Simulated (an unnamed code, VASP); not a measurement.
## SiHgRh in VASP and in the unnamed code

```xyz
6
Lattice="3.5217 0.0150 -0.0367 -0.0227 4.5771 -0.0945 -1.6777 -1.6580 6.6070" Properties=species:S:1:pos:R:3 pbc="T T T"
Si    1.6651    1.6270    5.1541
Si    1.6275    2.9278    2.3854
Hg   -0.1169    0.6601    2.9417
Hg    1.6155    0.2894    0.2013
Rh    1.6700   -0.6831    4.6224
Rh   -0.1472    2.5215    0.8663
```

Change from the starting cell: the structure that the rattled cell fell into.

Alike in both runs: functional PBE; k mesh 6 × 4 × 4; occupations gaussian, width 0.1 eV; no spin polarisation.

The unnamed code relaxed the structure, and its values are those at the end. VASP's run is a single point on that final structure, the one shown.

|  | VASP | unnamed code |
| --- | --- | --- |
| version | VASP 6.6.1 | unnamed code |
| potentials or method | VASP PAW PBE potentials, release 64 (Si, Hg, Rh_pv) | scalar-relativistic, plane waves, PAW |
| plane-wave cutoff (eV) | 520 | 420 |
| valence electrons in the cell | 62 | 82 |

|  | VASP | unnamed code | unnamed code less VASP |
| --- | --- | --- | --- |
| gap on the k mesh at the Fermi level (eV) | none | none | - |
| pressure (GPa) | 0.5 | 0.0 | -0.44 |
| rms of the force components (eV/Å) | 0.010 | 0.004 | -0.0056 |

A gap of «none» marks a metal or a gap that the smearing closes. With one functional, cell and mesh, what is left measures potentials, basis and numerics. VASP's potentials hold 62 valence electrons a cell and the unnamed code's 82, so a difference there can come from the potentials and not from the codes.

Spin-orbit coupling is off throughout.

Run times:

|  | VASP | unnamed code |
| --- | --- | --- |
| wall time | not given | 203 s |
| run on | 1 core | 1 thread |
| processor | Intel Xeon 8259CL | Arm Neoverse V2 |
| launch command | `mpirun -np 1 vasp_std > vasp.out` | `dft run input.yaml --threads 1 --pin off --max-ram 2560MiB --backend cpu --events-out ev --progress --plain --runs-dir out` |

Each run was timed once on a shared host, so it is rough. The unnamed code's time covers its whole relaxation, of 9 steps. The unnamed code was a development build. These times show the scale of the cost.
